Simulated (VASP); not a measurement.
# Mo3H in VASP: a series of runs, part 2 of 3

VASP 6.6.1. Earlier steps stand in the parts before.

## Step 3: Relaxation of cell and atoms, PBE

This run uses another cell than the first one, of 14.95 Å³/atom.

INCAR

```
SYSTEM = Mo3H
PREC = Accurate ; ENCUT = 600
EDIFF = 1E-7 ; ISMEAR = 0
SIGMA = 0.2 ; LREAL = .False.
LASPH = .True. ; NELM = 80
ALGO = Normal ; ISIF = 3
LWAVE = .False. ; LCHARG = .False.
GGA = PE ; IBRION = 2
NSW = 36 ; EDIFFG = -0.08
```

KPOINTS

```
Automatic mesh
0
Gamma
  5 5 5
  0 0 0
```

POSCAR

```
Mo3H
1.0
    3.9105547100      0.0000000000      0.0000000000
    0.0000000000      3.9105547100      0.0000000000
    0.0000000000      0.0000000000      3.9105547100
H Mo
1 3
Direct
    0.0000000000      0.0000000000      0.0000000000
    0.5000000000      0.0000000000      0.0000000000
    0.0000000000      0.5000000000      0.0000000000
    0.0000000000      0.0000000000      0.5000000000
```

Potentials or basis: VASP PAW PBE potentials, release 64 (H, Mo_sv).

Launch:

```console
$ cat potpaw_PBE.64/H/POTCAR potpaw_PBE.64/Mo_sv/POTCAR > POTCAR
$ mpirun -np 1 vasp_std > vasp.out
```

OUTCAR:

```text
SYSTEM = Mo3H
   PREC = Accurate
   ENCUT = 600
   EDIFF = 1E-7
   ISMEAR = 0
   LREAL = .False.
   LASPH = .True.
   NELM = 80
   ISIF = 3
   GGA = PE
   IBRION = 2
   NSW = 36
   EDIFFG = -0.08

 ion  position               nearest neighbor table
   1  0.000  0.000  0.000-   2 1.96   3 1.96   4 1.96   4 1.96   3 1.96   2 1.96
   2  0.500  0.000  0.000-   1 1.96   1 1.96   4 2.77   4 2.77   3 2.77   3 2.77   3 2.77   4 2.77
                             4 2.77   3 2.77
   3  0.000  0.500  0.000-   1 1.96   1 1.96   4 2.77   4 2.77   2 2.77   2 2.77   4 2.77   4 2.77
                             2 2.77   2 2.77
   4  0.000  0.000  0.500-   1 1.96   1 1.96   3 2.77   2 2.77   2 2.77   3 2.77   3 2.77   3 2.77
                             2 2.77   2 2.77

  LATTYP: Found a simple cubic cell.
 ALAT       =     3.9105547100

  Lattice vectors:

 A1 = (   3.9105547100,   0.0000000000,   0.0000000000)
 A2 = (   0.0000000000,   3.9105547100,   0.0000000000)
 A3 = (   0.0000000000,   0.0000000000,   3.9105547100)

Analysis of symmetry for initial positions (statically):
=====================================================================
 Subroutine PRICEL returns:
 Original cell was already a primitive cell.

 Routine SETGRP: Setting up the symmetry group for a
 simple cubic supercell.

 Subroutine GETGRP returns: Found 48 space group operations
 (whereof 48 operations were pure point group operations)
 out of a pool of 48 trial point group operations.

The static configuration has the point symmetry O_h .

Analysis of symmetry for dynamics (positions and initial velocities):
=====================================================================
 Subroutine PRICEL returns:
 Original cell was already a primitive cell.

 Routine SETGRP: Setting up the symmetry group for a
 simple cubic supercell.

 Subroutine GETGRP returns: Found 48 space group operations
 (whereof 48 operations were pure point group operations)
 out of a pool of 48 trial point group operations.

The dynamic configuration has the point symmetry O_h .

 Subroutine INISYM returns: Found 48 space group operations
 (whereof 48 operations are pure point group operations),
 and found     1 'primitive' translations

----------------------------------------------------------------------------------------

                                     Primitive cell

  volume of cell :      59.8019

  direct lattice vectors                    reciprocal lattice vectors
     3.910554710  0.000000000  0.000000000     0.255718197  0.000000000  0.000000000
     0.000000000  3.910554710  0.000000000     0.000000000  0.255718197  0.000000000
     0.000000000  0.000000000  3.910554710     0.000000000  0.000000000  0.255718197

  length of vectors
     3.910554710  3.910554710  3.910554710     0.255718197  0.255718197  0.255718197

  position of ions in fractional coordinates (direct lattice)
     0.000000000  0.000000000  0.000000000
     0.500000000  0.000000000  0.000000000
     0.000000000  0.500000000  0.000000000
     0.000000000  0.000000000  0.500000000

  ion indices of the primitive-cell ions
   primitive index   ion index
                 1           1
                 2           2
                 3           3
                 4           4

----------------------------------------------------------------------------------------

 KPOINTS: Automatic mesh

Automatic generation of k-mesh.
 Grid dimensions read from file:
 generate k-points for:    5    5    5

 Generating k-lattice:

  Cartesian coordinates                     Fractional coordinates (reciprocal lattice)
     0.051143639  0.000000000  0.000000000     0.200000000  0.000000000  0.000000000
     0.000000000  0.051143639  0.000000000     0.000000000  0.200000000  0.000000000
     0.000000000  0.000000000  0.051143639     0.000000000  0.000000000  0.200000000

  Length of vectors
     0.051143639  0.051143639  0.051143639

  Shift w.r.t. Gamma in fractional coordinates (k-lattice)
     0.000000000  0.000000000  0.000000000

 Subroutine IBZKPT returns following result:
 ===========================================

 Found     10 irreducible k-points:

 Following reciprocal coordinates:
            Coordinates               Weight
  0.000000  0.000000  0.000000      1.000000
  0.200000  0.000000  0.000000      6.000000
  0.400000  0.000000  0.000000      6.000000
  0.200000  0.200000  0.000000     12.000000
  0.400000  0.200000  0.000000     24.000000
  0.400000  0.400000  0.000000     12.000000
  0.200000  0.200000  0.200000      8.000000
  0.400000  0.200000  0.200000     24.000000
  0.400000  0.400000  0.200000     24.000000
  0.400000  0.400000  0.400000      8.000000
   k-points           NKPTS =     10   k-points in BZ     NKDIM =     10   number of bands    NBANDS=     25
   number of dos      NEDOS =    301   number of ions     NIONS =      4
   total plane-waves  NPLWV =  32768
   dimension x,y,z NGX =    32 NGY =   32 NGZ =   32
   dimension x,y,z NGXF=    64 NGYF=   64 NGZF=   64
   ions per type =               1   3
   NGX,Y,Z   is equivalent  to a cutoff of  13.60, 13.60, 13.60 a.u.
   NGXF,Y,Z  is equivalent  to a cutoff of  27.21, 27.21, 27.21 a.u.
 SYSTEM =  Mo3H
   PREC   = accura    normal or accurate (medium, high low for compatibility)
   ISTART =      0    job   : 0-new  1-cont  2-samecut
   ICHARG =      2    charge: 1-file 2-atom 10-const
   ISPIN  =      1    spin polarized calculation?
   LNONCOLLINEAR =      F non collinear calculations
   LSORBIT =      F    spin-orbit coupling
   LASPH  =      T    aspherical Exc in radial PAW
   ENCUT  =  600.0 eV  44.10 Ry    6.64 a.u.   7.81  7.81  7.81*2*pi/ulx,y,z
   NELM   =     80;   NELMIN=  2; NELMDL= -5     # of ELM steps
   EDIFF  = 0.1E-06   stopping-criterion for ELM
   LREAL  =      F    real-space projection
   EDIFFG = -.8E-01   stopping-criterion for IOM
   NSW    =     36    number of steps for IOM
   IBRION =      2    ionic relax: 0-MD 1-quasi-New 2-CG
   NFREE  =      1    steps in history (QN), initial steepest desc. (CG)
   ISIF   =      3    stress and relaxation
   ISYM   =      2    0-nonsym 1-usesym 2-fastsym
   POTIM  = 0.5000    time-step for ionic-motion
   TEBEG  =    0.0;   TEEND  =   0.0 temperature during run
   PSTRESS=    0.0 pullay stress
   NELECT =      43.0000    total number of electrons
   NUPDOWN=      -1.0000    fix difference up-down
   EMIN   =  10.00;   EMAX   =-10.00  energy-range for DOS
   EFERMI =   0.00;   METHOD = LEGACY
   ISMEAR =     0;   SIGMA  =   0.20  broadening in eV -4-tet -1-fermi 0-gaus
   EFERMI_NEDOS =   21; number of points for ismear=-14 and -15
   IALGO  =     38    algorithm
   IMIX   =      4    mixing-type and parameters
     AMIX     =   0.40;   BMIX     =  1.00
     AMIX_MAG =   1.60;   BMIX_MAG =  1.00
  volume/ion in A,a.u.               =      14.95       100.89
  Fermi-wavevector in a.u.,A,eV,Ry     =   1.466648  2.771563 29.266906  2.151057
  Thomas-Fermi vector in A             =   2.582360
   LORBIT       =      0    0 simple, 1 ext, 2 COOP (PROOUT), +10 PAW based schemes
   GGA     = PE    functional components
   LHFCALC =     F    Hartree Fock is set to
   AEXX    =    0.0000 exact exchange contribution
   IVDW    =     0    specifies the selected vdW correction
   LEPSILON=     F    determine dielectric tensor
   LRPA    =     F    only Hartree local field effects (RPA)
 conjugate gradient relaxation of ions
 non-spin polarized calculation
 Gauss-broadening in eV      SIGMA  =   0.20
  energy-cutoff  :      600.00
  volume of cell :       59.80
 maximum number of plane-waves:      2007
 NGX is ok and might be reduce to    32

--------------------------------------- Ionic step        1  -------------------------------------------

 number of electron      42.9999993 magnetization

 Free energy of the ion-electron system (eV)
  ---------------------------------------------------
  ext. energy  EPLUGINS =         0.00000000
  ---------------------------------------------------
  free energy    TOTEN  =       -32.61257976 eV

  energy without entropy =      -32.53856244  energy(sigma->0) =      -32.57557110

------------------------ aborting loop because EDIFF is reached ----------------------------------------

  FORCE on cell =-STRESS in cart. coord.  units (eV):
  Direction    XX          YY          ZZ          XY          YZ          ZX
  --------------------------------------------------------------------------------------
  -------------------------------------------------------------------------------------
  Total       -0.8937280     -0.8937280     -0.8937280      0.0000000     -0.0000000      0.0000000
  in kB      -23.9442292    -23.9442292    -23.9442292      0.0000000     -0.0000000      0.0000000
  external PRESSURE =     -23.9442292 kB  Pullay stress =       0.0000000 kB
[... 61 lines left out ...]
  energy  without entropy=      -32.5377026910  energy(sigma->0) =      -32.57238973

--------------------------------------- Ionic step        3  -------------------------------------------

 number of electron      42.9999994 magnetization

 Free energy of the ion-electron system (eV)
  ---------------------------------------------------
  ext. energy  EPLUGINS =         0.00000000
  ---------------------------------------------------
  free energy    TOTEN  =       -32.61876556 eV

  energy without entropy =      -32.54669053  energy(sigma->0) =      -32.58272804

 E-fermi :   9.2766     XC(G=0): -12.0665

 val. band max:        9.1385701755   @ k =   0.2000   0.2000   0.0000
 cond. band min:       9.2888087969   @ k =   0.2000   0.2000   0.2000
 fundamental gap:      0.1502386214
 Fermi energy:         9.2766259095

 k-point     1 :       0.0000    0.0000    0.0000
  band No.  band energies     occupation
      1     -51.7585      2.00000
      2     -51.4441      2.00000
      3     -51.4441      2.00000
      4     -26.3055      2.00000
      5     -26.3055      2.00000
      6     -26.3055      2.00000
[... 300 lines left out ...]
  FREE ENERGIE OF THE ION-ELECTRON SYSTEM (eV)
  ---------------------------------------------------
  free  energy   TOTEN  =       -32.6187655587 eV

  energy  without entropy=      -32.5466905263  energy(sigma->0) =      -32.58272804

 reached required accuracy - stopping structural energy minimisation
```

Wall time 20 s (1 thread of Intel Xeon 6975P-C (Granite Rapids), shared host); peak memory 0.18 GiB.

Results:

* Free energy: -32.6188 eV
* Relaxed volume: 14.75 Å³/atom
* Relaxed cell: a = 3.893 Å, b = 3.893 Å, c = 3.893 Å, α = 90.00°, β = 90.00°, γ = 90.00°
* Space group after relaxing (to 0.1 Å): Pm-3m (No. 221)
* Energy gained by relaxing: 1.5 meV/atom
* Ionic steps: 3
* Pressure after relaxing: 0.0 GPa
* Band gap on the k mesh: zero (an odd number of electrons rules out a gap without spin polarisation)

The path:
```tsv
step	energy change (eV)	largest force (eV/Å)	pressure (GPa)	volume (Å³)
1	0.0000	0.0000	-2.39	59.80
2	0.0055	0.0000	3.48	57.89
3	-0.0062	0.0000	-0.02	58.99
```

Final structure:
```xyz
4
Lattice="3.8927 0.0000 0.0000 0.0000 3.8927 0.0000 0.0000 0.0000 3.8927" Properties=species:S:1:pos:R:3 pbc="T T T"
H     0.0000    0.0000    0.0000
Mo    1.9464    0.0000    0.0000
Mo    0.0000    1.9464    0.0000
Mo    0.0000    0.0000    1.9464
```

Levels at points of the mesh, in eV from the Fermi level:
```
           k point  band 17  band 18  band 19  band 20  band 21  band 22  band 23  band 24  band 25
(0.00, 0.00, 0.00)    -3.81    -3.13    -3.13     1.24     1.24     1.24     2.61     2.61     4.25
```

## Step 4: Relaxation of cell and atoms, PBE

This run uses another cell than the first one, of 15.60 Å³/atom.

INCAR

```
SYSTEM = Mo3H
PREC = Accurate
ENCUT = 600
EDIFF = 1E-7
ISMEAR = 0
SIGMA = 0.2
LREAL = .False.
LASPH = .True.
NELM = 100
ALGO = Normal
ISIF = 3
LWAVE = .False.
LCHARG = .False.
GGA = PE
IBRION = 2
NSW = 36
EDIFFG = -0.08
```

KPOINTS is that of step 3.

POSCAR

```
Mo3H
1.0
    3.9666547000      0.0000000000      0.0000000000
    0.0000000000      3.9666547000      0.0000000000
    0.0000000000      0.0000000000      3.9666547000
H Mo
1 3
Direct
    0.5000000000      0.5000000000      0.5000000000
    0.0000000000      0.5000000000      0.5000000000
    0.5000000000      0.0000000000      0.5000000000
    0.5000000000      0.5000000000      0.0000000000
```

Launch:

```console
$ cat potpaw_PBE.64/H/POTCAR potpaw_PBE.64/Mo_sv/POTCAR > POTCAR
$ mpirun -np 1 vasp_std > vasp.out
```

Run time: 23 s. Hardware: 1 thread of Intel Xeon 6975P-C (Granite Rapids), shared host; peak memory 0.19 GiB.

The run converged. Its results:

```
Free energy                           : -32.6209 eV
Relaxed volume                        : 14.76 Å³/atom
Relaxed cell                          : a = 3.894 Å, b = 3.894 Å, c = 3.894 Å, α = 90.00°, β = 90.00°, γ = 90.00°
Space group after relaxing (to 0.1 Å) : Pm-3m (No. 221)
Energy gained by relaxing             : 25.2 meV/atom
Ionic steps                           : 3
Pressure after relaxing               : -0.2 GPa
Band gap on the k mesh                : zero (an odd number of electrons rules out a gap without spin polarisation)
```

The path:
| step | energy change (eV) | largest force (eV/Å) | pressure (GPa) | volume (Å³) |
| --- | --- | --- | --- | --- |
| 1 | 0.0000 | 0.0000 | -8.97 | 62.41 |
| 2 | 0.0828 | 0.0000 | 15.12 | 54.85 |
| 3 | -0.1007 | 0.0000 | -0.17 | 59.04 |

Final structure:
```yaml
crystal:
  lattice:
    - [3.89398, 0.00000, 0.00000]
    - [0.00000, 3.89398, 0.00000]
    - [0.00000, 0.00000, 3.89398]
  atoms:
    - { symbol: H, position: [0.50000, 0.50000, 0.50000] }
    - { symbol: Mo, position: [0.00000, 0.50000, 0.50000] }
    - { symbol: Mo, position: [0.50000, 0.00000, 0.50000] }
    - { symbol: Mo, position: [0.50000, 0.50000, 0.00000] }
```

Levels at points of the mesh, in eV from the Fermi level:
| k point | band 17 | band 18 | band 19 | band 20 | band 21 | band 22 | band 23 | band 24 | band 25 |
| --- | --- | --- | --- | --- | --- | --- | --- | --- | --- |
| (0.00, 0.00, 0.00) | -3.80 | -3.12 | -3.12 | 1.24 | 1.24 | 1.24 | 2.60 | 2.60 | 4.25 |

## Step 5: Single point, PBE

This run uses another cell than the first one, of 14.69 Å³/atom.

INCAR

```
SYSTEM = Mo3H
PREC = Accurate ; ENCUT = 520
EDIFF = 1E-6 ; ISMEAR = 0
SIGMA = 0.2 ; LREAL = .FALSE.
LASPH = .TRUE. ; NELM = 100
ALGO = Normal ; ISIF = 2
LWAVE = .FALSE. ; LCHARG = .FALSE.
GGA = PE ; NBANDS = 30
```

KPOINTS

```
regular mesh
0
G
  6 6 6
  0 0 0
```

POSCAR

```
Mo3H
1.0
    2.7422080441      1.5832145524      2.2562604112
   -2.7422080441      1.5832145524      2.2562604112
    0.0000000000     -3.1664291048      2.2562604112
H Mo
1 3
Direct
    0.5000000000      0.5000000000      0.5000000000
    0.5000000000      0.5000000000      0.0000000000
    0.0000000000      0.5000000000      0.5000000000
    0.5000000000      0.0000000000      0.5000000000
```

Launch:

```console
$ cat potpaw_PBE.64/H/POTCAR potpaw_PBE.64/Mo_sv/POTCAR > POTCAR
$ mpirun -np 1 vasp_std > vasp.out
```

Run time: 21 s. Hardware: 1 thread of Intel Xeon 6975P-C (Granite Rapids), shared host; peak memory 0.19 GiB.

Results (log left out):

* Free energy: -32.7159 eV
* Pressure: 0.4 GPa
* Band gap on the k mesh: zero (an odd number of electrons rules out a gap without spin polarisation)

Stress tensor (GPa, compression positive):
```
0.58 0.00 0.00
0.00 0.58 0.00
0.00 0.00 0.12
```

Levels at points of the mesh, in eV from the Fermi level:
```
           k point  band 20  band 21  band 22  band 23  band 24  band 25
(0.00, 0.00, 0.00)     1.19     1.29     1.29     2.63     2.63     4.28
(0.50, 0.00, 0.00)    -1.02    -1.01    -0.54     0.33     0.52     1.36
(0.50, 0.50, 0.00)    -1.41    -0.77    -0.77     0.13     0.23     0.64
(0.50, 0.50, 0.50)    -1.05     0.54     0.64     0.64     2.17     2.17
```

(Continued in part 3 of 3.)

The gap in the log of VASP goes by the Fermi energy; the results here count the filled bands.